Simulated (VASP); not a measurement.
Write the native input for VASP 6.6.1 that does the following.

```
Task                   : single point
Functional             : PBEsol
Potentials or basis    : VASP PAW PBE potentials, release 64 (Sb)
Cutoff                 : 500 eV
k mesh                 : 6 × 6 × 6
Occupations            : fermi-dirac, width 0.1 eV
Spin                   : no spin polarisation
Dipole correction      : no
Further INCAR settings : ALGO = Normal; EDIFF = 1e-06; NBANDS = 12
```

The structure of Sb lies in POSCAR:

```
Sb
1.0
    2.1537196406      1.2434506142      3.7571619377
   -2.1537196406      1.2434506142      3.7571619377
    0.0000000000     -2.4869012285      3.7571619377
Sb
2
Direct
    0.2338231574      0.2338231574      0.2338231574
    0.7661768426      0.7661768426      0.7661768426
```

One way to write it, as run:

INCAR

```
SYSTEM = Sb
PREC     = Accurate       ! precision mode
ENCUT    = 500            ! plane-wave cutoff, eV
EDIFF    = 1E-6           ! SCF threshold, eV
ISMEAR   = -1             ! smearing method
SIGMA    = 0.1            ! smearing width, eV
LREAL    = .False.        ! projectors in reciprocal space
LASPH    = .True.         ! aspherical terms in the spheres
NELM     = 120            ! most SCF steps
ALGO     = Normal         ! electronic algorithm
ISIF     = 2              ! what is computed and relaxed
LWAVE    = .False.        ! write WAVECAR
LCHARG   = .False.        ! write CHGCAR
GGA      = PS             ! functional
NBANDS   = 12             ! bands
GGA_COMPAT= .False.
```

KPOINTS

```
Automatic mesh
0
Gamma
  6 6 6
  0 0 0
```

Potentials or basis: VASP PAW PBE potentials, release 64 (Sb).

Run with:

```sh
$ cat potpaw_PBE.64/Sb/POTCAR > POTCAR
$ mpirun -np 1 vasp_std > vasp.out
```

It gave:

- Pressure: 0.2 GPa
- Largest force: 0.051 eV/Å
- Band gap on the k mesh: zero (bands 5 and 6 overlap by 0.29 eV)

Caveat: the PAW data sets were made with another functional, which shifts forces and pressure a little; spin-orbit coupling is left out, which moves the levels of the heavy elements.

It took 12 s on 1 thread of Intel Xeon 8481C, with other jobs on the host, peak memory 0.2 GiB.
